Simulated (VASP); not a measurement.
# Si (Fd-3m) in VASP: a series of runs, part 2 of 2

VASP 6.6.1. Earlier steps stand in the parts before.

### Step 3. Relaxation of cell and atoms, LDA, target pressure 20 GPa, at which the enthalpy is minimised

Input file INCAR:

```
PREC = Accurate
ENCUT = 500
EDIFF = 1E-7
ISMEAR = 1
SIGMA = 0.02
LREAL = F
LASPH = T
NELM = 120
ALGO = Normal
ISIF = 3
LWAVE = F
LCHARG = F
IBRION = 2
NSW = 80
EDIFFG = -0.01
PSTRESS = 200.0
GGA_COMPAT = F
NELMIN = 4
```

Input file KPOINTS:

```
regular mesh
0
Gamma
  8 8 8
```

Input file POSCAR:

```
Si
1.0
    0.0000000000      2.7150000000      2.7150000000
    2.7150000000      0.0000000000      2.7150000000
    2.7150000000      2.7150000000      0.0000000000
Si
2
Direct
    0.0000000000      0.0000000000      0.0000000000
    0.2500000000      0.2500000000      0.2500000000
```

Potentials or basis: VASP PAW LDA potentials, release 64 (Si).

Run with:

```sh
$ cat potpaw_LDA.64/Si/POTCAR > POTCAR
$ mpirun -np 1 vasp_std > vasp.out
```

OUTCAR:

```text
PREC = Accurate
   ENCUT = 500
   EDIFF = 1E-7
   ISMEAR = 1
   LREAL = F
   LASPH = T
   NELM = 120
   ISIF = 3
   IBRION = 2
   NSW = 80
   EDIFFG = -0.01
   PSTRESS = 200.0
   NELMIN = 4

 ion  position               nearest neighbor table
   1  0.000  0.000  0.000-   2 2.35   2 2.35   2 2.35   2 2.35
   2  0.250  0.250  0.250-   1 2.35   1 2.35   1 2.35   1 2.35

  LATTYP: Found a face centered cubic cell.
 ALAT       =     5.4300000000

  Lattice vectors:

 A1 = (   0.0000000000,   2.7150000000,   2.7150000000)
 A2 = (   2.7150000000,   0.0000000000,   2.7150000000)
 A3 = (   2.7150000000,   2.7150000000,   0.0000000000)

Analysis of symmetry for initial positions (statically):
=====================================================================
 Subroutine PRICEL returns:
 Original cell was already a primitive cell.

 Routine SETGRP: Setting up the symmetry group for a
 face centered cubic supercell.

 Subroutine GETGRP returns: Found 48 space group operations
 (whereof 24 operations were pure point group operations)
 out of a pool of 48 trial point group operations.

The static configuration has the point symmetry T_d .
 The point group associated with its full space group is O_h .

Analysis of symmetry for dynamics (positions and initial velocities):
=====================================================================
 Subroutine PRICEL returns:
 Original cell was already a primitive cell.

 Routine SETGRP: Setting up the symmetry group for a
 face centered cubic supercell.

 Subroutine GETGRP returns: Found 48 space group operations
 (whereof 24 operations were pure point group operations)
 out of a pool of 48 trial point group operations.

The dynamic configuration has the point symmetry T_d .
 The point group associated with its full space group is O_h .

 Subroutine INISYM returns: Found 48 space group operations
 (whereof 24 operations are pure point group operations),
 and found     1 'primitive' translations
[... 81 lines left out ...]
   dimension x,y,z NGXF=    56 NGYF=   56 NGZF=   56
   ions per type =               2
   NGX,Y,Z   is equivalent  to a cutoff of  12.12, 12.12, 12.12 a.u.
   NGXF,Y,Z  is equivalent  to a cutoff of  24.25, 24.25, 24.25 a.u.
 SYSTEM =  unknown system
   PREC   = accura    normal or accurate (medium, high low for compatibility)
   ISTART =      0    job   : 0-new  1-cont  2-samecut
   ICHARG =      2    charge: 1-file 2-atom 10-const
   ISPIN  =      1    spin polarized calculation?
   LNONCOLLINEAR =      F non collinear calculations
   LSORBIT =      F    spin-orbit coupling
   LASPH  =      T    aspherical Exc in radial PAW
   ENCUT  =  500.0 eV  36.75 Ry    6.06 a.u.   7.00  7.00  7.00*2*pi/ulx,y,z
   NELM   =    120;   NELMIN=  4; NELMDL= -5     # of ELM steps
   EDIFF  = 0.1E-06   stopping-criterion for ELM
   LREAL  =      F    real-space projection
   EDIFFG = -.1E-01   stopping-criterion for IOM
   NSW    =     80    number of steps for IOM
   IBRION =      2    ionic relax: 0-MD 1-quasi-New 2-CG
   NFREE  =      1    steps in history (QN), initial steepest desc. (CG)
   ISIF   =      3    stress and relaxation
   ISYM   =      2    0-nonsym 1-usesym 2-fastsym
   POTIM  = 0.5000    time-step for ionic-motion
   TEBEG  =    0.0;   TEEND  =   0.0 temperature during run
   PSTRESS=  200.0 pullay stress
   NELECT =       8.0000    total number of electrons
   NUPDOWN=      -1.0000    fix difference up-down
   EMIN   =  10.00;   EMAX   =-10.00  energy-range for DOS
   EFERMI =   0.00;   METHOD = LEGACY
   ISMEAR =     1;   SIGMA  =   0.02  broadening in eV -4-tet -1-fermi 0-gaus
   EFERMI_NEDOS =   21; number of points for ismear=-14 and -15
   IALGO  =     38    algorithm
   IMIX   =      4    mixing-type and parameters
     AMIX     =   0.40;   BMIX     =  1.00
     AMIX_MAG =   1.60;   BMIX_MAG =  1.00
  volume/ion in A,a.u.               =      20.01       135.05
  Fermi-wavevector in a.u.,A,eV,Ry     =   0.957176  1.808800 12.465458  0.916185
  Thomas-Fermi vector in A             =   2.086170
   LORBIT       =      0    0 simple, 1 ext, 2 COOP (PROOUT), +10 PAW based schemes
   GGA     = CA    functional components
   LHFCALC =     F    Hartree Fock is set to
   AEXX    =    0.0000 exact exchange contribution
   IVDW    =     0    specifies the selected vdW correction
   LEPSILON=     F    determine dielectric tensor
   LRPA    =     F    only Hartree local field effects (RPA)
 conjugate gradient relaxation of ions
 non-spin polarized calculation
 Methfessel and Paxton  Order N= 1 SIGMA  =   0.02
  energy-cutoff  :      500.00
  volume of cell :       40.03
 maximum number of plane-waves:      1036
   NGX = 13   NGY = 13   NGZ = 13

--------------------------------------- Ionic step        1  -------------------------------------------

 number of electron       8.0000001 magnetization

 Free energy of the ion-electron system (eV)
  ---------------------------------------------------
  ext. energy  EPLUGINS =         0.00000000
  ---------------------------------------------------
  free energy    TOTEN  =       -11.91293348 eV

  energy without entropy =      -11.91294027  energy(sigma->0) =      -11.91293574

 E-fermi :   5.7922     XC(G=0):  -9.6066

 val. band max:        5.7753876650   @ k =   0.0000   0.0000   0.0000
 cond. band min:       6.2888574443   @ k =   0.3750   0.3750   0.0000
 fundamental gap:      0.5134697794
 Fermi energy:         5.7922253056
[... 764 lines left out ...]
--------------------------------------- Ionic step        7  -------------------------------------------

 number of electron       8.0000001 magnetization

 Free energy of the ion-electron system (eV)
  ---------------------------------------------------
  ext. energy  EPLUGINS =         0.00000000
  ---------------------------------------------------
  free energy    TOTEN  =       -11.61232346 eV

  energy without entropy =      -11.61233025  energy(sigma->0) =      -11.61232572

 E-fermi :   7.6196     XC(G=0): -10.2445

 val. band max:        7.6027339624   @ k =   0.0000   0.0000   0.0000
 cond. band min:       7.8220311628   @ k =   0.3750   0.3750   0.0000
 fundamental gap:      0.2192972004
 Fermi energy:         7.6195716039
[... 297 lines left out ...]
  energy  without entropy=      -11.6123302514  energy(sigma->0) =      -11.61232572

  enthalpy is  TOTEN    =        -7.3799329467 eV   P V=        4.2323905103

 reached required accuracy - stopping structural energy minimisation
```

OSZICAR:

```text
N       E                     dE             d eps       ncg     rms          rms(c)
DAV:   1     0.417807867831E+01    0.41781E+01   -0.31452E+03   464   0.740E+02
DAV:   2    -0.119628081527E+02   -0.16141E+02   -0.15228E+02   728   0.792E+01
DAV:   3    -0.121740063117E+02   -0.21120E+00   -0.21120E+00   544   0.116E+01
DAV:   4    -0.121751781359E+02   -0.11718E-02   -0.11718E-02   792   0.966E-01
[... 48 lines left out ...]
       N       E                     dE             d eps       ncg     rms          rms(c)
DAV:   1    -0.116123362767E+02    0.59379E-02   -0.41754E-04   512   0.121E-01    0.206E-02
DAV:   2    -0.116123275036E+02    0.87732E-05   -0.91812E-06   568   0.215E-02    0.135E-02
DAV:   3    -0.116123234715E+02    0.40321E-05   -0.96510E-06   488   0.160E-02    0.310E-03
DAV:   4    -0.116123234570E+02    0.14485E-07   -0.11067E-07   368   0.312E-03
   7 F= -.73799329E+01 E0= -.73799352E+01  d E =-.205024E-04
```

It took 16 s on 1 thread of Intel Xeon 8481C, shared host; peak memory 0.14 GiB.

What came out:

- Free energy: -11.6123 eV
- Relaxed volume: 16.95 Å³/atom
- Relaxed cell: a = 3.633 Å, b = 3.633 Å, c = 3.633 Å, α = 60.00°, β = 60.00°, γ = 60.00°
- Space group after relaxing (to 0.1 Å): Fd-3m (No. 227)
- Energy change on relaxing (the run minimises the enthalpy): +150.3 meV/atom
- Ionic steps: 7
- Pressure after relaxing: 20.0 GPa
- Band gap on the k mesh: 0.22 eV (least direct gap 2.58 eV)

Step by step:
| step | energy change (eV) | largest force (eV/Å) | pressure (GPa) | volume (Å³) |
| --- | --- | --- | --- | --- |
| 1 | 0.0000 | 0.0000 | -1.40 | 40.03 |
| 2 | 2.4981 | 0.0000 | 85.15 | 26.45 |
| 3 | 0.2518 | 0.0000 | 17.95 | 34.32 |
| 4 | 0.2909 | 0.0000 | 19.60 | 33.98 |
| 5 | 0.3051 | 0.0000 | 20.18 | 33.87 |
| 6 | 0.2947 | 0.0000 | 19.76 | 33.95 |
| 7 | 0.3006 | 0.0000 | 20.00 | 33.91 |

Final structure:
```yaml
crystal:
  lattice:
    - [0.00000, 2.56889, 2.56889]
    - [2.56889, 0.00000, 2.56889]
    - [2.56889, 2.56889, 0.00000]
  atoms:
    - { symbol: Si, position: [0.00000, 0.00000, 0.00000] }
    - { symbol: Si, position: [0.25000, 0.25000, 0.25000] }
```

Levels at points of the mesh, in eV from the valence-band top:
```
           k point  band 2  band 3  band 4  band 5  band 6  band 7
(0.00, 0.00, 0.00)    0.00    0.00    0.00    2.58    2.58    2.58
(0.50, 0.00, 0.00)   -7.86   -1.34   -1.34    2.03    3.17    3.17
(0.50, 0.50, 0.00)   -8.40   -3.31   -3.31    0.24    0.24   11.46
```

Caveat: the cell is relaxed towards a set pressure, so the run minimises the enthalpy, not the energy; the volume moved by over 15 % at a fixed basis, so the end points are rough.

### Step 4. Relaxation of cell and atoms, LDA

Input file INCAR:

```
ALGO = Normal ; EDIFF = 1E-7
EDIFFG = -0.01 ; ENCUT = 500
GGA = CA ; GGA_COMPAT = F
IBRION = 2 ; ISIF = 3
ISMEAR = 1 ; LASPH = T
LCHARG = F ; LREAL = F
LWAVE = F ; NELM = 120
NELMIN = 4 ; NSW = 80
PREC = Accurate ; SIGMA = 0.02
```

Input file KPOINTS:

```
k-points
0
Gamma
  8 8 8
```

POSCAR is that of step 3.

Potentials or basis: VASP PAW LDA potentials, release 64 (Si).

Run with:

```sh
$ cat potpaw_LDA.64/Si/POTCAR > POTCAR
$ mpirun -np 1 vasp_std > vasp.out
```

OUTCAR:

```text
EDIFF = 1E-7
   EDIFFG = -0.01
   ENCUT = 500
   GGA = CA
   IBRION = 2
   ISIF = 3
   ISMEAR = 1
   LASPH = T
   LREAL = F
   NELM = 120
   NELMIN = 4
   NSW = 80
   PREC = Accurate

 ion  position               nearest neighbor table
   1  0.000  0.000  0.000-   2 2.35   2 2.35   2 2.35   2 2.35
   2  0.250  0.250  0.250-   1 2.35   1 2.35   1 2.35   1 2.35

  LATTYP: Found a face centered cubic cell.
 ALAT       =     5.4300000000

  Lattice vectors:

 A1 = (   0.0000000000,   2.7150000000,   2.7150000000)
 A2 = (   2.7150000000,   0.0000000000,   2.7150000000)
 A3 = (   2.7150000000,   2.7150000000,   0.0000000000)

Analysis of symmetry for initial positions (statically):
=====================================================================
 Subroutine PRICEL returns:
 Original cell was already a primitive cell.

 Routine SETGRP: Setting up the symmetry group for a
 face centered cubic supercell.

 Subroutine GETGRP returns: Found 48 space group operations
 (whereof 24 operations were pure point group operations)
 out of a pool of 48 trial point group operations.

The static configuration has the point symmetry T_d .
 The point group associated with its full space group is O_h .

Analysis of symmetry for dynamics (positions and initial velocities):
=====================================================================
 Subroutine PRICEL returns:
[... 229 lines left out ...]
--------------------------------------- Ionic step        3  -------------------------------------------

 number of electron       8.0000001 magnetization

 Free energy of the ion-electron system (eV)
  ---------------------------------------------------
  ext. energy  EPLUGINS =         0.00000000
  ---------------------------------------------------
  free energy    TOTEN  =       -11.91557813 eV

  energy without entropy =      -11.91558492  energy(sigma->0) =      -11.91558039

 E-fermi :   5.9461     XC(G=0):  -9.6630

 val. band max:        5.9292132575   @ k =   0.0000   0.0000   0.0000
 cond. band min:       6.4194212033   @ k =   0.3750   0.3750   0.0000
 fundamental gap:      0.4902079458
 Fermi energy:         5.9460508956

 k-point     1 :       0.0000    0.0000    0.0000
  band No.  band energies     occupation
      1      -6.1340      2.00000
      2       5.9292      2.00000
      3       5.9292      2.00000
      4       5.9292      2.00000
      5       8.4590      0.00000
      6       8.4590      0.00000
      7       8.4590      0.00000
      8       9.3149      0.00000
[... 243 lines left out ...]
 k-point    24 :      -0.3750    0.2500    0.1250
  band No.  band energies     occupation
      1      -3.2121      2.00000
      2      -0.9257      2.00000
      3       2.4151      2.00000
      4       3.7286      2.00000
      5       8.9481      0.00000
      6       8.9691      0.00000
      7      11.8198      0.00000
      8      12.9961      0.00000

 [... further k-points ...]

------------------------ aborting loop because EDIFF is reached ----------------------------------------

  FORCE on cell =-STRESS in cart. coord.  units (eV):
  Direction    XX          YY          ZZ          XY          YZ          ZX
  --------------------------------------------------------------------------------------
  -------------------------------------------------------------------------------------
  Total       -0.0002121     -0.0002121     -0.0002121      0.0000000      0.0000000     -0.0000000
  in kB       -0.0086164     -0.0086164     -0.0086164      0.0000000      0.0000000     -0.0000000
  external PRESSURE =      -0.0086164 kB  Pullay stress =       0.0000000 kB
[... 17 lines left out ...]
  FREE ENERGIE OF THE ION-ELECTRON SYSTEM (eV)
  ---------------------------------------------------
  free  energy   TOTEN  =       -11.9155781260 eV

  energy  without entropy=      -11.9155849204  energy(sigma->0) =      -11.91558039

 reached required accuracy - stopping structural energy minimisation
```

OSZICAR:

```text
N       E                     dE             d eps       ncg     rms          rms(c)
DAV:   1     0.417807867831E+01    0.41781E+01   -0.31452E+03   464   0.740E+02
DAV:   2    -0.119628081527E+02   -0.16141E+02   -0.15228E+02   728   0.792E+01
DAV:   3    -0.121740063117E+02   -0.21120E+00   -0.21120E+00   544   0.116E+01
[... 19 lines left out ...]
DAV:   2    -0.119158104967E+02    0.49417E-03   -0.49732E-04   576   0.152E-01    0.919E-02
DAV:   3    -0.119155800410E+02    0.23046E-03   -0.56061E-04   536   0.119E-01    0.228E-02
DAV:   4    -0.119155793957E+02    0.64529E-06   -0.55560E-06   600   0.212E-02    0.195E-02
DAV:   5    -0.119155781279E+02    0.12678E-05   -0.32619E-07   528   0.449E-03    0.143E-03
DAV:   6    -0.119155781260E+02    0.19145E-08   -0.81912E-09   264   0.822E-04
   3 F= -.11915578E+02 E0= -.11915580E+02  d E =-.264465E-02
```

Wall time 17 s (1 thread of Intel Xeon 8481C, shared host); peak memory 0.13 GiB.

What came out:

```
Free energy                           : -11.9156 eV
Relaxed volume                        : 19.72 Å³/atom
Relaxed cell                          : a = 3.820 Å, b = 3.820 Å, c = 3.820 Å, α = 60.00°, β = 60.00°, γ = 60.00°
Space group after relaxing (to 0.1 Å) : Fd-3m (No. 227)
Energy gained by relaxing             : 1.3 meV/atom
Ionic steps                           : 3
Pressure after relaxing               : 0.0 GPa
Band gap on the k mesh                : 0.49 eV (least direct gap 2.53 eV)
```

Step by step:
| step | energy change (eV) | largest force (eV/Å) | pressure (GPa) | volume (Å³) |
| --- | --- | --- | --- | --- |
| 1 | 0.0000 | 0.0000 | -1.40 | 40.03 |
| 2 | -0.0013 | 0.0000 | 1.04 | 39.02 |
| 3 | -0.0026 | 0.0000 | 0.00 | 39.43 |

Final structure:
```
Si
1.0
     0.00000    2.70148    2.70148
     2.70148    0.00000    2.70148
     2.70148    2.70148    0.00000
Si
2
Cartesian
  0.0000 0.0000 0.0000
  1.3507 1.3507 1.3507
```

Levels at points of the mesh, in eV from the valence-band top:
```csv
k point,band 1,band 2,band 3,band 4,band 5,band 6,band 7,band 8
"(0.00, 0.00, 0.00)",-12.06,0.00,0.00,0.00,2.53,2.53,2.53,3.39
"(0.50, 0.00, 0.00)",-9.69,-7.06,-1.21,-1.21,1.48,3.28,3.28,7.54
"(0.50, 0.50, 0.00)",-7.86,-7.86,-2.89,-2.89,0.57,0.57,10.11,10.11
```

### Step 5. Summary

| cell | gap on the mesh (eV) | pressure (GPa) |
| --- | --- | --- |
| relaxed to 10 GPa | 0.34 | 10.0 |
| relaxed to 20 GPa | 0.22 | 20.0 |
| relaxed | 0.49 | 0.0 |

Alike in all rows: task relaxation of cell and atoms; level LDA; potentials or basis VASP PAW LDA potentials, release 64 (Si); no spin polarisation; k mesh 8 × 8 × 8; cutoff (eV) 500; smearing methfessel-paxton 0.02 eV.

Caveats: the cell is relaxed towards a set pressure, so the run minimises the enthalpy, not the energy (at least some runs); the volume moved by over 15 % at a fixed basis, so the end points are rough (at least some runs).

Total energies depend on the potentials used, so only differences within one code and one set of settings carry meaning.
